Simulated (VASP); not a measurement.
A run of VASP 6.6.1 is set up as follows.

File INCAR:

```
PREC     = Accurate       # precision mode
ENCUT    = 520            # plane-wave cutoff, eV
EDIFF    = 1E-7           # SCF threshold, eV
ISMEAR   = -1             # smearing method
SIGMA    = 0.06122561905347299 # smearing width, eV
LREAL    = False          # projectors in reciprocal space
LASPH    = True           # aspherical terms in the spheres
NELM     = 60             # most SCF steps
ALGO     = Normal         # electronic algorithm
ISIF     = 2              # what is computed and relaxed
LWAVE    = False          # write WAVECAR
LCHARG   = False          # write CHGCAR
GGA      = PE             # functional
NBANDS   = 14             # bands
```

Contents of KPOINTS:

```
Automatic mesh
0
Gamma
  35 35 35
```

Contents of POSCAR:

```
IO
1.0
    0.0000000000      2.6686233725      2.6686233725
    2.6686233725      0.0000000000      2.6686233725
    2.6686233725      2.6686233725      0.0000000000
I O
1 1
Direct
    0.0000000000      0.0000000000      0.0000000000
    0.5000000000      0.5000000000      0.5000000000
```

Potentials or basis: VASP PAW PBE potentials, release 64 (I, O).

The run is started by

```sh
$ cat potpaw_PBE.64/I/POTCAR potpaw_PBE.64/O/POTCAR > POTCAR
$ mpirun -np 1 vasp_std > vasp.out
```

(1) Predict the pressure.

(2) What does it give for the band gap on the k mesh?

## Answers

(1) -0.2 GPa.

(2) zero (an odd number of electrons rules out a gap without spin polarisation).

Caveat: spin-orbit coupling is left out, which moves the levels of the heavy elements; an odd number of electrons without spin polarisation forces a metal; a magnetic or distorted state may lie lower.

Time and hardware: the PBE single point behind this (2 atoms in its input) took 15 min on one MPI rank of virtual AMD Turin. The host was shared, so the time is rough.
